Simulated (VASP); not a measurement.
As2Pt:

```xyz
12
Lattice="6.0579 0.0000 0.0000 0.0000 6.0579 0.0000 0.0000 0.0000 6.0579" Properties=species:S:1:pos:R:3 pbc="T T T"
As    2.3230    2.3230    2.3230
As    0.7060    3.7349    5.3520
As    5.3520    0.7060    3.7349
As    3.7349    5.3520    0.7060
As    3.7349    3.7349    3.7349
As    5.3520    2.3230    0.7060
As    0.7060    5.3520    2.3230
As    2.3230    0.7060    5.3520
Pt    0.0000    0.0000    0.0000
Pt    3.0290    0.0000    3.0290
Pt    3.0290    3.0290    0.0000
Pt    0.0000    3.0290    3.0290
```

* Program: VASP 6.6.1
* Task: relaxation of cell and atoms
* Functional: LDA
* Potentials or basis: VASP PAW LDA potentials, release 64 (As, Pt)
* Cutoff: 500 eV
* k mesh: 6 × 6 × 6
* Occupations: gaussian, width 0.02 eV
* Spin: no spin polarisation

At the start: pressure -7.7 GPa; volume 18.53 Å³/atom.

**Question.** Where does the relaxation end?

**Answer.** Over 9 steps the energy falls by 24.4 meV/atom and the volume is 17.56 Å³/atom (-5.2 %); space group Pa-3 (No. 205, to 0.1 Å) before and after.

Step by step:
```csv
step,energy change (eV),largest force (eV/Å),pressure (GPa),volume (Å³)
1,0.0000,0.0224,-7.66,222.32
2,0.4155,0.1958,15.54,195.02
3,-0.2913,0.0892,-0.18,211.01
4,-0.2914,0.0906,0.00,210.78
5,-0.2913,0.0920,0.18,210.56
6,-0.2929,0.0115,0.18,210.50
7,-0.2929,0.0022,0.19,210.50
8,-0.2928,0.0023,-0.26,211.06
9,-0.2930,0.0003,0.00,210.74
```

Final structure:
```
CELL_PARAMETERS angstrom
5.95088 0.00000 0.00000
0.00000 5.95088 0.00000
0.00000 0.00000 5.95088
ATOMIC_POSITIONS crystal
As 0.38299 0.38299 0.38299
As 0.11701 0.61701 0.88299
As 0.88299 0.11701 0.61701
As 0.61701 0.88299 0.11701
As 0.61701 0.61701 0.61701
As 0.88299 0.38299 0.11701
As 0.11701 0.88299 0.38299
As 0.38299 0.11701 0.88299
Pt 0.00000 0.00000 0.00000
Pt 0.50000 0.00000 0.50000
Pt 0.50000 0.50000 0.00000
Pt 0.00000 0.50000 0.50000
```

Time and hardware: the LDA cell relaxation behind this (12 atoms in its input) took 18 min of wall time on one MPI rank of virtual AMD Turin. Command: `mpirun -np 1 vasp_std > vasp.out`. The host was shared, so the time is rough.
